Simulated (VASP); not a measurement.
# Cr (Fd-3m) in VASP: a series of runs

Runs on Cr. Level: BLYP. Tasks: single point, relaxation of cell and atoms.

Everything below comes from runs of VASP 6.6.1. Logs are shortened: lines on timing, memory, paths and dates and some standing lists are left out, and cuts for length are marked.

## Step 1: The cell of the first run

Symmetry: Fd-3m, No. 227, cubic system. The conventional cell has a = 5.376 Å, b = 5.376 Å, c = 5.376 Å, α = 90.00°, β = 90.00°, γ = 90.00°. Within 3.1 Å of Cr (site symmetry -43m) lie 4 Cr at 2.33 Å.

## Step 2: Single point, BLYP (volume scaled by 1.12)

File INCAR:

```
SYSTEM = Cr
AGGAC = 1.0 ; AGGAX = 1.0
ALDAC = 0.0 ; ALDAX = 1.0
ALGO = Normal ; EDIFF = 1E-6
ENCUT = 520 ; GGA = B5
ISIF = 2 ; ISMEAR = -1
LASPH = .True. ; LCHARG = .True.
LELF = .True. ; LREAL = .False.
LVHAR = .True. ; LWAVE = .False.
NBANDS = 19 ; NELM = 60
PREC = Accurate ; SIGMA = 0.1
```

File KPOINTS:

```
k-points
0
Gamma
  12 12 12
  0 0 0
```

File POSCAR:

```
Cr
1.0
    0.0000000000      2.6881953909      2.6881953909
    2.6881953909      0.0000000000      2.6881953909
    2.6881953909      2.6881953909      0.0000000000
Cr
2
Direct
    0.1250000000      0.1250000000      0.1250000000
    0.8750000000      0.8750000000      0.8750000000
```

Potentials or basis: VASP PAW PBE potentials, release 64 (Cr_pv).

Command:

```console
$ cat potpaw_PBE.64/Cr_pv/POTCAR > POTCAR
$ mpirun -np 1 vasp_std > vasp.out
```

OUTCAR:

```text
SYSTEM = Cr
   EDIFF = 1E-6
   ENCUT = 520
   GGA = B5
   ISIF = 2
   ISMEAR = -1
   LASPH = .True.
   LREAL = .False.
   NELM = 60
   PREC = Accurate

 ion  position               nearest neighbor table
   1  0.125  0.125  0.125-   2 2.33   2 2.33   2 2.33   2 2.33
   2  0.875  0.875  0.875-   1 2.33   1 2.33   1 2.33   1 2.33

  LATTYP: Found a face centered cubic cell.
 ALAT       =     5.3763907818

  Lattice vectors:

 A1 = (   0.0000000000,   2.6881953909,   2.6881953909)
 A2 = (   2.6881953909,   0.0000000000,   2.6881953909)
 A3 = (   2.6881953909,   2.6881953909,   0.0000000000)

Analysis of symmetry for initial positions (statically):
=====================================================================
 Subroutine PRICEL returns:
 Original cell was already a primitive cell.

 Routine SETGRP: Setting up the symmetry group for a
 face centered cubic supercell.

 Subroutine GETGRP returns: Found 48 space group operations
 (whereof 12 operations were pure point group operations)
 out of a pool of 48 trial point group operations.

The static configuration has the point symmetry D_3d.
 The point group associated with its full space group is O_h .

Analysis of symmetry for dynamics (positions and initial velocities):
=====================================================================
 Subroutine PRICEL returns:
 Original cell was already a primitive cell.

 Routine SETGRP: Setting up the symmetry group for a
 face centered cubic supercell.

 Subroutine GETGRP returns: Found 48 space group operations
 (whereof 12 operations were pure point group operations)
 out of a pool of 48 trial point group operations.

The dynamic configuration has the point symmetry D_3d.
 The point group associated with its full space group is O_h .

 Subroutine INISYM returns: Found 48 space group operations
 (whereof 12 operations are pure point group operations),
 and found     1 'primitive' translations

----------------------------------------------------------------------------------------

                                     Primitive cell

  volume of cell :      38.8519

  direct lattice vectors                    reciprocal lattice vectors
     0.000000000  2.688195391  2.688195391    -0.185998385  0.185998385  0.185998385
     2.688195391  0.000000000  2.688195391     0.185998385 -0.185998385  0.185998385
     2.688195391  2.688195391  0.000000000     0.185998385  0.185998385 -0.185998385

  length of vectors
     3.801682380  3.801682380  3.801682380     0.322158652  0.322158652  0.322158652

  position of ions in fractional coordinates (direct lattice)
     0.125000000  0.125000000  0.125000000
     0.875000000  0.875000000  0.875000000

  ion indices of the primitive-cell ions
   primitive index   ion index
                 1           1
                 2           2

----------------------------------------------------------------------------------------

 KPOINTS: k-points

Automatic generation of k-mesh.
 Grid dimensions read from file:
 generate k-points for:   12   12   12

 Generating k-lattice:

  Cartesian coordinates                     Fractional coordinates (reciprocal lattice)
    -0.015499865  0.015499865  0.015499865     0.083333333  0.000000000  0.000000000
     0.015499865 -0.015499865  0.015499865     0.000000000  0.083333333  0.000000000
     0.015499865  0.015499865 -0.015499865     0.000000000  0.000000000  0.083333333

  Length of vectors
     0.026846554  0.026846554  0.026846554

  Shift w.r.t. Gamma in fractional coordinates (k-lattice)
     0.000000000  0.000000000  0.000000000

 Subroutine IBZKPT returns following result:
 ===========================================

 Found     72 irreducible k-points:

 Following reciprocal coordinates:
            Coordinates               Weight
  0.000000  0.000000  0.000000      1.000000
  0.083333  0.000000  0.000000      8.000000
  0.166667  0.000000  0.000000      8.000000
  0.250000  0.000000  0.000000      8.000000
  0.333333  0.000000  0.000000      8.000000
  0.416667  0.000000  0.000000      8.000000
[... 16 lines left out ...]
  0.500000  0.166667  0.000000     24.000000
 -0.416667  0.166667  0.000000     24.000000
 [... further k-points ...]
   k-points           NKPTS =     72   k-points in BZ     NKDIM =     72   number of bands    NBANDS=     19
   number of dos      NEDOS =    301   number of ions     NIONS =      2
   total plane-waves  NPLWV =  21952
   dimension x,y,z NGX =    28 NGY =   28 NGZ =   28
   dimension x,y,z NGXF=    56 NGYF=   56 NGZF=   56
   ions per type =               2
   NGX,Y,Z   is equivalent  to a cutoff of  12.24, 12.24, 12.24 a.u.
   NGXF,Y,Z  is equivalent  to a cutoff of  24.49, 24.49, 24.49 a.u.
 SYSTEM =  Cr
   PREC   = accura    normal or accurate (medium, high low for compatibility)
   ISTART =      0    job   : 0-new  1-cont  2-samecut
   ICHARG =      2    charge: 1-file 2-atom 10-const
   ISPIN  =      1    spin polarized calculation?
   LNONCOLLINEAR =      F non collinear calculations
   LSORBIT =      F    spin-orbit coupling
   LASPH  =      T    aspherical Exc in radial PAW
   ENCUT  =  520.0 eV  38.22 Ry    6.18 a.u.   7.07  7.07  7.07*2*pi/ulx,y,z
   NELM   =     60;   NELMIN=  2; NELMDL= -5     # of ELM steps
   EDIFF  = 0.1E-05   stopping-criterion for ELM
   LREAL  =      F    real-space projection
   EDIFFG = 0.1E-04   stopping-criterion for IOM
   NSW    =      0    number of steps for IOM
   IBRION =     -1    ionic relax: 0-MD 1-quasi-New 2-CG
   NFREE  =      0    steps in history (QN), initial steepest desc. (CG)
   ISIF   =      2    stress and relaxation
   ISYM   =      2    0-nonsym 1-usesym 2-fastsym
   POTIM  = 0.5000    time-step for ionic-motion
   TEBEG  =    0.0;   TEEND  =   0.0 temperature during run
   PSTRESS=    0.0 pullay stress
   NELECT =      24.0000    total number of electrons
   NUPDOWN=      -1.0000    fix difference up-down
   EMIN   =  10.00;   EMAX   =-10.00  energy-range for DOS
   EFERMI =   0.00;   METHOD = LEGACY
   ISMEAR =    -1;   SIGMA  =   0.10  broadening in eV -4-tet -1-fermi 0-gaus
   EFERMI_NEDOS =   21; number of points for ismear=-14 and -15
   IALGO  =     38    algorithm
   IMIX   =      4    mixing-type and parameters
     AMIX     =   0.40;   BMIX     =  1.00
     AMIX_MAG =   1.60;   BMIX_MAG =  1.00
  volume/ion in A,a.u.               =      19.43       131.09
  Fermi-wavevector in a.u.,A,eV,Ry     =   1.394251  2.634753 26.448867  1.943937
  Thomas-Fermi vector in A             =   2.517819
   LORBIT       =      0    0 simple, 1 ext, 2 COOP (PROOUT), +10 PAW based schemes
   GGA     = B5    functional components
   LHFCALC =     F    Hartree Fock is set to
   AEXX    =    0.0000 exact exchange contribution
   IVDW    =     0    specifies the selected vdW correction
   LEPSILON=     F    determine dielectric tensor
   LRPA    =     F    only Hartree local field effects (RPA)
 non-spin polarized calculation
  energy-cutoff  :      520.00
  volume of cell :       38.85
 maximum number of plane-waves:      1063
   NGX = 15   NGY = 15   NGZ = 15

 number of electron      24.0000006 magnetization

 Free energy of the ion-electron system (eV)
  ---------------------------------------------------
  ext. energy  EPLUGINS =         0.00000000
  ---------------------------------------------------
  free energy    TOTEN  =       -13.14425394 eV

  energy without entropy =      -12.98825790  energy(sigma->0) =      -13.06625592

 E-fermi :   5.1957     XC(G=0):  -9.9317

 val. band max:        5.1955889199   @ k =   0.3333   0.2500   0.0000
 cond. band min:       5.2024090993   @ k =  -0.3333   0.2500   0.0000
 fundamental gap:      0.0068201794
 Fermi energy:         5.1957354400

 k-point     1 :       0.0000    0.0000    0.0000
  band No.  band energies     occupation
      1     -37.2322      2.00000
      2     -37.2322      2.00000
      3     -37.2322      2.00000
      4     -36.7052      2.00000
      5     -36.7052      2.00000
      6     -36.7052      2.00000
[... 11 lines left out ...]
     18      13.0104      0.00000
     19      13.0105      0.00000

 k-point     2 :       0.0833    0.0000    0.0000
  band No.  band energies     occupation
      1     -37.2367      2.00000
      2     -37.2367      2.00000
      3     -37.2319      2.00000
      4     -36.7065      2.00000
      5     -36.7008      2.00000
      6     -36.7008      2.00000
[... 11 lines left out ...]
     18      13.0105      0.00000
     19      13.0105      0.00000

 k-point     3 :       0.1667    0.0000    0.0000
  band No.  band energies     occupation
      1     -37.2485      2.00000
      2     -37.2484      2.00000
      3     -37.2309      2.00000
      4     -36.7099      2.00000
      5     -36.6890      2.00000
      6     -36.6890      2.00000
[... 11 lines left out ...]
     18      13.0105      0.00000
     19      13.0105      0.00000

 k-point     4 :       0.2500    0.0000    0.0000
  band No.  band energies     occupation
      1     -37.2638      2.00000
      2     -37.2638      2.00000
      3     -37.2299      2.00000
      4     -36.7143      2.00000
      5     -36.6736      2.00000
      6     -36.6736      2.00000
[... 11 lines left out ...]
     18      11.9097      0.00000
     19      13.0105      0.00000

 k-point     5 :       0.3333    0.0000    0.0000
  band No.  band energies     occupation
      1     -37.2783      2.00000
      2     -37.2783      2.00000
      3     -37.2291      2.00000
      4     -36.7185      2.00000
      5     -36.6590      2.00000
      6     -36.6590      2.00000
[... 11 lines left out ...]
     18      10.2482      0.00000
     19      13.0105      0.00000
[... 334 lines left out ...]
      2     -37.2967      2.00000
      3     -37.1696      2.00000
      4     -36.7757      2.00000
      5     -36.6410      2.00000
      6     -36.6372      2.00000
[... 11 lines left out ...]
     18      11.3273      0.00000
     19      13.1244      0.00000

 k-point    22 :       0.4167    0.1667    0.0000
  band No.  band energies     occupation
      1     -37.3201      2.00000
      2     -37.3060      2.00000
      3     -37.1587      2.00000
      4     -36.7877      2.00000
      5     -36.6316      2.00000
      6     -36.6208      2.00000
[... 11 lines left out ...]
     18       9.7651      0.00000
     19      13.0105      0.00000

 k-point    23 :       0.5000    0.1667    0.0000
  band No.  band energies     occupation
      1     -37.3332      2.00000
      2     -37.3084      2.00000
      3     -37.1533      2.00000
      4     -36.7935      2.00000
      5     -36.6291      2.00000
      6     -36.6090      2.00000
[... 11 lines left out ...]
     18       8.6710      0.00000
     19      12.7525      0.00000

 k-point    24 :      -0.4167    0.1667    0.0000
  band No.  band energies     occupation
      1     -37.3382      2.00000
      2     -37.3035      2.00000
      3     -37.1559      2.00000
      4     -36.7908      2.00000
      5     -36.6339      2.00000
      6     -36.6045      2.00000
[... 11 lines left out ...]
     18       8.5299      0.00000
     19      12.3096      0.00000

 [... further k-points ...]
[... 5 lines left out ...]
  --------------------------------------------------------------------------------------
  -------------------------------------------------------------------------------------
  Total       -2.0153594     -2.0153594     -2.0153594      0.0000000      0.0000000     -0.0000000
  in kB      -83.1094878    -83.1094878    -83.1094878      0.0000000      0.0000000     -0.0000000
  external PRESSURE =     -83.1094878 kB  Pullay stress =       0.0000000 kB

 VOLUME and BASIS-vectors are now :
 -----------------------------------------------------------------------------
  energy-cutoff  :      520.00
  volume of cell :       38.85
      direct lattice vectors                 reciprocal lattice vectors
     0.000000000  2.688195391  2.688195391    -0.185998385  0.185998385  0.185998385
     2.688195391  0.000000000  2.688195391     0.185998385 -0.185998385  0.185998385
     2.688195391  2.688195391  0.000000000     0.185998385  0.185998385 -0.185998385

 POSITION                                       TOTAL-FORCE (eV/Angst)
 -----------------------------------------------------------------------------------
      0.67205      0.67205      0.67205        -0.000000     -0.000000     -0.000000
      4.70434      4.70434      4.70434         0.000000      0.000000      0.000000
 -----------------------------------------------------------------------------------
    total drift:                                0.000000      0.000000     -0.000000

  FREE ENERGIE OF THE ION-ELECTRON SYSTEM (eV)
  ---------------------------------------------------
  free  energy   TOTEN  =       -13.1442539361 eV

  energy  without entropy=      -12.9882578987  energy(sigma->0) =      -13.06625592
```

Wall time 27 s (1 thread of Intel Xeon 6975P-C (Granite Rapids), shared host); peak memory 0.18 GiB.

What came out:

```
Free energy            : -13.1443 eV
Pressure               : -8.3 GPa
Band gap on the k mesh : zero (band 12 reaches 5.42 eV, above the bottom of band 13 at 5.04 eV)
```

Levels at points of the mesh, in eV from the Fermi level:
```csv
k point,band 8,band 9,band 10,band 11,band 12,band 13,band 14,band 15,band 16,band 17
"(0.00, 0.00, 0.00)",-1.13,-1.13,-0.88,-0.88,-0.88,0.91,0.91,0.91,2.60,2.60
"(0.50, 0.00, 0.00)",-1.30,-1.04,-1.04,-0.87,-0.87,-0.07,1.54,1.54,2.28,2.28
"(0.50, 0.50, 0.00)",-1.91,-0.79,-0.79,-0.31,-0.31,0.72,0.72,2.46,2.46,3.51
```

Caveat: the cell differs from its parent crystal (volume scaled by 1.12); the PAW data sets were made with another functional, which shifts forces and pressure a little; the run has no spin polarisation. Spin polarisation is off, so any magnetic state and its effect on volume and gap are missing.

## Step 3: Relaxation of cell and atoms, BLYP

This run uses another cell than the first one, of 16.19 Å³/atom, 0.833 times its volume.

File INCAR:

```
PREC = Accurate
ENCUT = 600
EDIFF = 1E-7
ISMEAR = -1
SIGMA = 0.1
LREAL = False
LASPH = True
NELM = 60
ALGO = Normal
ISIF = 3
LWAVE = False
LCHARG = False
GGA = B5
ALDAX = 1.0
AGGAX = 1.0
AGGAC = 1.0
ALDAC = 0.0
IBRION = 2
NSW = 80
EDIFFG = -0.01
```

File KPOINTS:

```
regular mesh
0
Gamma
  11 11 11
```

File POSCAR:

```
Cr
1.0
    0.0000000000      2.5297724266      2.5297724266
    2.5297724266      0.0000000000      2.5297724266
    2.5297724266      2.5297724266      0.0000000000
Cr
2
Direct
    0.1250000000      0.1250000000      0.1250000000
    0.8750000000      0.8750000000      0.8750000000
```

Potentials or basis: VASP PAW PBE potentials, release 64 (Cr_pv).

Command:

```console
$ cat potpaw_PBE.64/Cr_pv/POTCAR > POTCAR
$ mpirun -np 1 vasp_std > vasp.out
```

Run time: 66 s. Hardware: 1 thread of Intel Xeon 6975P-C (Granite Rapids), shared host; peak memory 0.18 GiB.

It converged, with:

```
Free energy                            : -13.2587 eV
Relaxed volume                         : 17.38 Å³/atom
Relaxed cell                           : a = 3.663 Å, b = 3.663 Å, c = 3.663 Å, α = 60.00°, β = 60.00°, γ = 60.00°
Space group after relaxing (to 0.05 Å) : Fd-3m (No. 227)
Energy gained by relaxing              : 26.3 meV/atom
Ionic steps                            : 3
Pressure after relaxing                : 0.0 GPa
Band gap on the k mesh                 : zero (band 12 reaches 6.57 eV, above the bottom of band 13 at 6.05 eV)
```

Step by step:
```tsv
step	energy change (eV)	largest force (eV/Å)	pressure (GPa)	volume (Å³)
1	0.0000	0.0000	7.49	32.38
2	-0.0392	0.0000	-3.18	36.06
3	-0.0525	0.0000	-0.02	34.76
```

Final structure:
```yaml
crystal:
  lattice:
    - [0.00000, 2.59019, 2.59019]
    - [2.59019, 0.00000, 2.59019]
    - [2.59019, 2.59019, 0.00000]
  atoms:
    - { symbol: Cr, position: [0.12500, 0.12500, 0.12500] }
    - { symbol: Cr, position: [0.87500, 0.87500, 0.87500] }
```

Levels at points of the mesh, in eV from the Fermi level:
```csv
k point,band 8,band 9,band 10,band 11,band 12,band 13,band 14,band 15,band 16
"(0.00, 0.00, 0.00)",-1.40,-1.40,-1.01,-1.01,-1.01,0.99,0.99,0.99,2.95
```

Caveat: the PAW data sets were made with another functional, which shifts forces and pressure a little; the run has no spin polarisation. Spin polarisation is off, so any magnetic state and its effect on volume and gap are missing.

## Step 4: Single point, BLYP

This run uses another cell than the first one, of 17.34 Å³/atom, 0.893 times its volume.

File INCAR:

```
PREC = Accurate ; ENCUT = 520
EDIFF = 1E-6 ; ISMEAR = -1
SIGMA = 0.1 ; LREAL = F
LASPH = T ; NELM = 100
ALGO = Normal ; ISIF = 2
LWAVE = F ; LCHARG = T
GGA = B5 ; ALDAX = 1.0
AGGAX = 1.0 ; AGGAC = 1.0
ALDAC = 0.0 ; LELF = T
LVHAR = T ; NBANDS = 19
```

File KPOINTS:

```
Automatic mesh
0
Gamma
  17 17 17
```

File POSCAR:

```
Cr
1.0
    0.0000000000      2.5885396673      2.5885396673
    2.5885396673      0.0000000000      2.5885396673
    2.5885396673      2.5885396673      0.0000000000
Cr
2
Direct
    0.1250000000      0.1250000000      0.1250000000
    0.8750000000      0.8750000000      0.8750000000
```

Command:

```console
$ cat potpaw_PBE.64/Cr_pv/POTCAR > POTCAR
$ mpirun -np 1 vasp_std > vasp.out
```

Run time: 53 s. Hardware: 1 thread of Intel Xeon 6975P-C (Granite Rapids), shared host; peak memory 0.21 GiB.

Results (log left out):

```
Free energy            : -13.2589 eV
Pressure               : 0.2 GPa
Band gap on the k mesh : zero (band 12 reaches 6.56 eV, above the bottom of band 13 at 6.08 eV)
```

Levels at points of the mesh, in eV from the Fermi level:
| k point | band 8 | band 9 | band 10 | band 11 | band 12 | band 13 | band 14 | band 15 | band 16 | band 17 |
| --- | --- | --- | --- | --- | --- | --- | --- | --- | --- | --- |
| (0.00, 0.00, 0.00) | -1.41 | -1.41 | -1.01 | -1.01 | -1.01 | 0.99 | 0.99 | 0.99 | 2.96 | 2.96 |

Caveat: the PAW data sets were made with another functional, which shifts forces and pressure a little; the run has no spin polarisation.

(Part 1 of 2 ends here.)
